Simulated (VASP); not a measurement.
# Pt (Fm-3m) in VASP: further runs

The runs below take Pt through elastic constants, with PBE.

Everything below comes from runs of VASP 6.6.1. Logs are shortened: lines on timing, memory, paths and dates and some standing lists are left out, and cuts for length are marked.

## Step 1: The cell of the first run

It takes space group Fm-3m (No. 225, cubic). The conventional cell has a = 3.835 Å, b = 3.835 Å, c = 3.835 Å, α = 90.00°, β = 90.00°, γ = 90.00°. Within 3.6 Å of Pt (site symmetry m-3m) lie 12 Pt at 2.71 Å.

## Step 2: Elastic constants, PBE

File INCAR:

```
SYSTEM = Pt
PREC = Accurate
ENCUT = 600
EDIFF = 1E-8
ISMEAR = -1
SIGMA = 0.15
LREAL = .False.
LASPH = .True.
NELM = 100
ALGO = Normal
ISIF = 3
LWAVE = .False.
LCHARG = .False.
GGA = PE
NBANDS = 11
IBRION = 6
NFREE = 2
POTIM = 0.015
NSW = 1
```

File KPOINTS:

```
regular mesh
0
Gamma
  20 20 20
  0 0 0
```

File POSCAR:

```
Pt
1.0
    0.0000000000      1.9174196095      1.9174196095
    1.9174196095      0.0000000000      1.9174196095
    1.9174196095      1.9174196095      0.0000000000
Pt
1
Direct
    0.0000000000      0.0000000000      0.0000000000
```

Potentials or basis: VASP PAW PBE potentials, release 64 (Pt).

Started as:

```console
> cat potpaw_PBE.64/Pt/POTCAR > POTCAR
> mpirun -np 1 vasp_std > vasp.out
```

OUTCAR:

```text
SYSTEM = Pt
   PREC = Accurate
   ENCUT = 600
   EDIFF = 1E-8
   ISMEAR = -1
   LREAL = .False.
   LASPH = .True.
   NELM = 100
   ISIF = 3
   GGA = PE
   IBRION = 6
   NFREE = 2
   POTIM = 0.015
   NSW = 1

 ion  position               nearest neighbor table
   1  0.000  0.000  0.000-

  LATTYP: Found a face centered cubic cell.
 ALAT       =     3.8348392190

  Lattice vectors:

 A1 = (   0.0000000000,   1.9174196095,   1.9174196095)
 A2 = (   1.9174196095,   0.0000000000,   1.9174196095)
 A3 = (   1.9174196095,   1.9174196095,   0.0000000000)

Analysis of symmetry for initial positions (statically):
=====================================================================
 Subroutine PRICEL returns:
 Original cell was already a primitive cell.

 Routine SETGRP: Setting up the symmetry group for a
 face centered cubic supercell.

 Subroutine GETGRP returns: Found 48 space group operations
 (whereof 48 operations were pure point group operations)
 out of a pool of 48 trial point group operations.

The static configuration has the point symmetry O_h .

Analysis of symmetry for dynamics (positions and initial velocities):
=====================================================================
 Subroutine PRICEL returns:
 Original cell was already a primitive cell.

 Routine SETGRP: Setting up the symmetry group for a
 face centered cubic supercell.

 Subroutine GETGRP returns: Found 48 space group operations
 (whereof 48 operations were pure point group operations)
 out of a pool of 48 trial point group operations.

The dynamic configuration has the point symmetry O_h .

 Subroutine INISYM returns: Found 48 space group operations
 (whereof 48 operations are pure point group operations),
 and found     1 'primitive' translations

----------------------------------------------------------------------------------------

                                     Primitive cell

  volume of cell :      14.0988

  direct lattice vectors                    reciprocal lattice vectors
     0.000000000  1.917419610  1.917419610    -0.260767126  0.260767126  0.260767126
     1.917419610  0.000000000  1.917419610     0.260767126 -0.260767126  0.260767126
     1.917419610  1.917419610  0.000000000     0.260767126  0.260767126 -0.260767126

  length of vectors
     2.711640817  2.711640817  2.711640817     0.451661910  0.451661910  0.451661910

  position of ions in fractional coordinates (direct lattice)
     0.000000000  0.000000000  0.000000000

  ion indices of the primitive-cell ions
   primitive index   ion index
                 1           1

----------------------------------------------------------------------------------------

 KPOINTS: regular mesh

Automatic generation of k-mesh.
 Grid dimensions read from file:
 generate k-points for:   20   20   20

 Generating k-lattice:

  Cartesian coordinates                     Fractional coordinates (reciprocal lattice)
    -0.013038356  0.013038356  0.013038356     0.050000000  0.000000000  0.000000000
     0.013038356 -0.013038356  0.013038356     0.000000000  0.050000000  0.000000000
     0.013038356  0.013038356 -0.013038356     0.000000000  0.000000000  0.050000000

  Length of vectors
     0.022583096  0.022583096  0.022583096

  Shift w.r.t. Gamma in fractional coordinates (k-lattice)
     0.000000000  0.000000000  0.000000000

 Subroutine IBZKPT returns following result:
 ===========================================

 Found    256 irreducible k-points:

 Following reciprocal coordinates:
            Coordinates               Weight
  0.000000  0.000000  0.000000      1.000000
  0.050000  0.000000  0.000000      8.000000
  0.100000  0.000000  0.000000      8.000000
  0.150000  0.000000  0.000000      8.000000
  0.200000  0.000000  0.000000      8.000000
  0.250000  0.000000  0.000000      8.000000
[... 16 lines left out ...]
 -0.400000  0.050000  0.000000     24.000000
 -0.350000  0.050000  0.000000     24.000000
 [... further k-points ...]
   k-points           NKPTS =    256   k-points in BZ     NKDIM =    256   number of bands    NBANDS=     11
   number of dos      NEDOS =    301   number of ions     NIONS =      1
[... 22 lines left out ...]
   ISIF   =      3    stress and relaxation
   ISYM   =      2    0-nonsym 1-usesym 2-fastsym
   POTIM  = 0.0150    time-step for ionic-motion
   TEBEG  =    0.0;   TEEND  =   0.0 temperature during run
   PSTRESS=    0.0 pullay stress
   NELECT =      10.0000    total number of electrons
   NUPDOWN=      -1.0000    fix difference up-down
   EMIN   =  10.00;   EMAX   =-10.00  energy-range for DOS
   EFERMI =   0.00;   METHOD = LEGACY
   ISMEAR =    -1;   SIGMA  =   0.15  broadening in eV -4-tet -1-fermi 0-gaus
   EFERMI_NEDOS =   21; number of points for ismear=-14 and -15
   IALGO  =     38    algorithm
   IMIX   =      4    mixing-type and parameters
     AMIX     =   0.40;   BMIX     =  1.00
     AMIX_MAG =   1.60;   BMIX_MAG =  1.00
  volume/ion in A,a.u.               =      14.10        95.14
  Fermi-wavevector in a.u.,A,eV,Ry     =   1.459983  2.758967 29.001486  2.131549
  Thomas-Fermi vector in A             =   2.576486
   LORBIT       =      0    0 simple, 1 ext, 2 COOP (PROOUT), +10 PAW based schemes
   GGA     = PE    functional components
   LHFCALC =     F    Hartree Fock is set to
   AEXX    =    0.0000 exact exchange contribution
   IVDW    =     0    specifies the selected vdW correction
   LEPSILON=     F    determine dielectric tensor
   LRPA    =     F    only Hartree local field effects (RPA)
 finite differences with symmetry
 non-spin polarized calculation
  energy-cutoff  :      600.00
  volume of cell :       14.10
 maximum number of plane-waves:       495
 NGX is ok and might be reduce to    24
   NGX = 11   NGY = 11   NGZ = 11

--------------------------------------- Ionic step        1  -------------------------------------------

 number of electron      10.0000001 magnetization

 Free energy of the ion-electron system (eV)
  ---------------------------------------------------
  ext. energy  EPLUGINS =         0.00000000
  ---------------------------------------------------
  free energy    TOTEN  =        -6.01116655 eV

  energy without entropy =       -5.91033295  energy(sigma->0) =       -5.96074975

------------------------ aborting loop because EDIFF is reached ----------------------------------------

  FORCE on cell =-STRESS in cart. coord.  units (eV):
  Direction    XX          YY          ZZ          XY          YZ          ZX
  --------------------------------------------------------------------------------------
  -------------------------------------------------------------------------------------
  Total        3.0368301      3.0368301      3.0368301      0.0000000     -0.0000000     -0.0000000
  in kB      345.1036732    345.1036732    345.1036732      0.0000000     -0.0000000     -0.0000000
  external PRESSURE =     345.1036732 kB  Pullay stress =       0.0000000 kB
[... 86 lines left out ...]
  FREE ENERGIE OF THE ION-ELECTRON SYSTEM (eV)
  ---------------------------------------------------
  free  energy   TOTEN  =        -5.9604072269 eV

  energy  without entropy=       -5.8615182132  energy(sigma->0) =       -5.91096272

[... ionic steps 4 to 12 ...]

--------------------------------------- Ionic step       13  -------------------------------------------

 number of electron      10.0000001 magnetization

------------------------ aborting loop because EDIFF is reached ----------------------------------------
[... 65 lines left out ...]
--------------------------------------- Ionic step       15  -------------------------------------------

 number of electron      10.0000001 magnetization

 Free energy of the ion-electron system (eV)
  ---------------------------------------------------
  ext. energy  EPLUGINS =         0.00000000
  ---------------------------------------------------
  free energy    TOTEN  =        -6.01116656 eV

  energy without entropy =       -5.91033296  energy(sigma->0) =       -5.96074976

 E-fermi :  12.6409     XC(G=0): -13.8980

 val. band max:       12.6372900178   @ k =   0.4000   0.3500   0.0000
 cond. band min:      12.6425557195   @ k =  -0.4500   0.2500   0.0500
 fundamental gap:      0.0052657017
 Fermi energy:        12.6409443289

 k-point     1 :       0.0000    0.0000    0.0000
  band No.  band energies     occupation
      1       1.6131      2.00000
      2       8.3903      2.00000
      3       8.3903      2.00000
      4       8.3903      2.00000
      5      10.7972      1.99999
      6      10.7972      1.99999
      7      27.0296      0.00000
      8      32.3808      0.00000
      9      32.3808      0.00000
     10      32.3808      0.00000
     11      37.9762      0.00000
[... 309 lines left out ...]
 k-point    24 :      -0.3500    0.0500    0.0000
  band No.  band energies     occupation
      1       4.6086      2.00000
      2       8.4600      2.00000
      3       8.5573      2.00000
      4       9.3989      2.00000
      5      11.7370      1.99518
      6      12.4677      1.52093
      7      22.2522      0.00000
      8      27.6734      0.00000
      9      32.8042      0.00000
     10      34.4120      0.00000
     11      38.6292      0.00000

 [... further k-points ...]
[... 5 lines left out ...]
  --------------------------------------------------------------------------------------
  -------------------------------------------------------------------------------------
  Total        3.0368088      3.0368088      3.0368088     -0.0000000      0.0000000      0.0000000
  in kB      345.1012575    345.1012575    345.1012575     -0.0000000      0.0000000      0.0000000
  external PRESSURE =     345.1012575 kB  Pullay stress =       0.0000000 kB
[... 16 lines left out ...]
  FREE ENERGIE OF THE ION-ELECTRON SYSTEM (eV)
  ---------------------------------------------------
  free  energy   TOTEN  =        -6.0111665639 eV

  energy  without entropy=       -5.9103329599  energy(sigma->0) =       -5.96074976

 INTERNAL STRAIN TENSORS FROM STRAINED CELLS
 ============================================

 INTERNAL STRAIN TENSOR FOR ION    1 for displacements in x,y,z  (eV/Angst):
          X           Y           Z          XY          YZ          ZX
  --------------------------------------------------------------------------------
  x    -0.00000     0.00000     0.00000     0.00000     0.00000    -0.00000
  y     0.00000     0.00000    -0.00000    -0.00000     0.00000     0.00000
  z     0.00000    -0.00000     0.00000     0.00000     0.00000     0.00000

 INTERNAL STRAIN TENSORS FROM DISPLACED ATOMS
 ============================================

 INTERNAL STRAIN TENSOR FOR ION    1 for displacements in x,y,z  (eV/Angst):
          X           Y           Z          XY          YZ          ZX
  --------------------------------------------------------------------------------
  x     0.00000     0.00000     0.00000     0.00000     0.00000     0.00000
  y     0.00000     0.00000     0.00000     0.00000     0.00000     0.00000
  z     0.00000     0.00000     0.00000     0.00000     0.00000     0.00000

 Eigenvectors and eigenvalues of the dynamical matrix
 ----------------------------------------------------

   1 f  =    0.000000 THz     0.000000 2PiTHz    0.000000 cm-1     0.000000 meV
             X         Y         Z           dx          dy          dz
      0.000000  0.000000  0.000000     1.000000    0.000000    0.000000

   2 f  =    0.000000 THz     0.000000 2PiTHz    0.000000 cm-1     0.000000 meV
             X         Y         Z           dx          dy          dz
      0.000000  0.000000  0.000000     0.000000    1.000000    0.000000

   3 f  =    0.000000 THz     0.000000 2PiTHz    0.000000 cm-1     0.000000 meV
             X         Y         Z           dx          dy          dz
      0.000000  0.000000  0.000000     0.000000    0.000000    1.000000

--------------------------------------------------------------------------------------------------------

 ELASTIC MODULI CONTR FROM IONIC RELAXATION (kBar)
 Direction    XX          YY          ZZ          XY          YZ          ZX
 --------------------------------------------------------------------------------
 XX           0.0000      0.0000      0.0000      0.0000      0.0000      0.0000
 YY           0.0000      0.0000      0.0000      0.0000      0.0000      0.0000
 ZZ           0.0000      0.0000      0.0000      0.0000      0.0000      0.0000
 XY           0.0000      0.0000      0.0000      0.0000      0.0000      0.0000
 YZ           0.0000      0.0000      0.0000      0.0000      0.0000      0.0000
 ZX           0.0000      0.0000      0.0000      0.0000      0.0000      0.0000
 --------------------------------------------------------------------------------

 TOTAL ELASTIC MODULI (kBar)
 Direction    XX          YY          ZZ          XY          YZ          ZX
 --------------------------------------------------------------------------------
 XX        4796.8904   3403.9858   3403.9858      0.0000      0.0000      0.0000
 YY        3403.9858   4796.8904   3403.9858      0.0000      0.0000      0.0000
 ZZ        3403.9858   3403.9858   4796.8904     -0.0000      0.0000      0.0000
 XY           0.0000      0.0000     -0.0000   1403.1319      0.0000     -0.0000
 YZ           0.0000      0.0000      0.0000      0.0000   1403.1319      0.0000
 ZX           0.0000      0.0000      0.0000     -0.0000      0.0000   1403.1319
 --------------------------------------------------------------------------------
```

Run time: 31 min. Hardware: 1 thread of Intel Xeon Platinum 8259CL at 2.50GHz (Skylake/Cascade Lake), shared host; peak memory 0.79 GiB.

Results:

```yaml
Elastic_constants_C11_C12_C44: 514, 375, 140 GPa
Voigt_bulk_modulus: 421 GPa
```

Elastic tensor in Voigt notation (GPa, in the Cartesian axes of the cell as first typed):
```
514 375 375   0   0   0
375 514 375   0   0   0
375 375 514   0   0   0
  0   0   0 140   0   0
  0   0   0   0 140   0
  0   0   0   0   0 140
```

Clamped-ion elastic tensor (GPa):
```
514 375 375   0   0   0
375 514 375   0   0   0
375 375 514   0   0   0
  0   0   0 140   0   0
  0   0   0   0 140   0
  0   0   0   0   0 140
```

Note on the elastic constants: the cell is under a pressure of 34.5 GPa, the mean of the first three numbers on the first "in kB" line of OUTCAR. VASP's IBRION = 6 tables leave the pressure out of the nine constants of the upper-left block (C11, C12, …, C33). This is a convention, and it matters only for a stressed cell: the moduli and the test of stability need the slopes of stress against strain, which include it. So 34.5 GPa was added to those nine, and the others, such as C44, are unchanged. That makes C11 514 GPa in place of 480, and the Voigt bulk modulus 421 GPa in place of 387. The table in the OUTCAR excerpt is as VASP printed it.

Caveat: the cell is under stress, which shifts elastic constants; spin-orbit coupling is left out, which moves the levels of the heavy elements.

## Step 3: Elastic constants, PBE

This run uses another cell than the first one, of 15.28 Å³/atom.

File INCAR:

```
PREC = Accurate ; ENCUT = 600
EDIFF = 1E-8 ; ISMEAR = -1
SIGMA = 0.15 ; LREAL = False
LASPH = True ; NELM = 60
ALGO = Normal ; ISIF = 3
LWAVE = False ; LCHARG = True
GGA = PE ; NBANDS = 11
IBRION = 6 ; NFREE = 2
POTIM = 0.015 ; NSW = 1
```

File KPOINTS:

```
Automatic mesh
0
Gamma
  20 20 20
```

File POSCAR:

```
Pt
1.0
    0.0000000000      1.9695321791      1.9695321791
    1.9695321791      0.0000000000      1.9695321791
    1.9695321791      1.9695321791      0.0000000000
Pt
1
Direct
    0.0000000000      0.0000000000      0.0000000000
```

Potentials or basis: VASP PAW PBE potentials, release 64 (Pt).

Started as:

```console
> cat potpaw_PBE.64/Pt/POTCAR > POTCAR
> mpirun -np 1 vasp_std > vasp.out
```

Wall time 27 min (1 thread of Intel Xeon Platinum 8259CL at 2.50GHz (Skylake/Cascade Lake), shared host); peak memory 0.82 GiB.

Results (log left out):

```
Elastic constants C11, C12, C44 : 349, 248, 92 GPa
Voigt bulk modulus              : 281 GPa
```

Elastic tensor in Voigt notation (GPa, in the Cartesian axes of the cell as first typed):
```
349 248 248   0   0   0
248 349 248   0   0   0
248 248 349   0   0   0
  0   0   0  92   0   0
  0   0   0   0  92   0
  0   0   0   0   0  92
```

Clamped-ion elastic tensor (GPa):
```
349 248 248   0   0   0
248 349 248   0   0   0
248 248 349   0   0   0
  0   0   0  92   0   0
  0   0   0   0  92   0
  0   0   0   0   0  92
```

Note on the elastic constants: here the cell is under a pressure of 6.6 GPa, so 6.6 GPa was added to the nine constants of the upper-left block (C11, C12, …, C33). That makes C11 349 GPa in place of 342, and the Voigt bulk modulus 281 GPa in place of 275.

Caveat: the cell is under stress, which shifts elastic constants; spin-orbit coupling is left out, which moves the levels of the heavy elements.
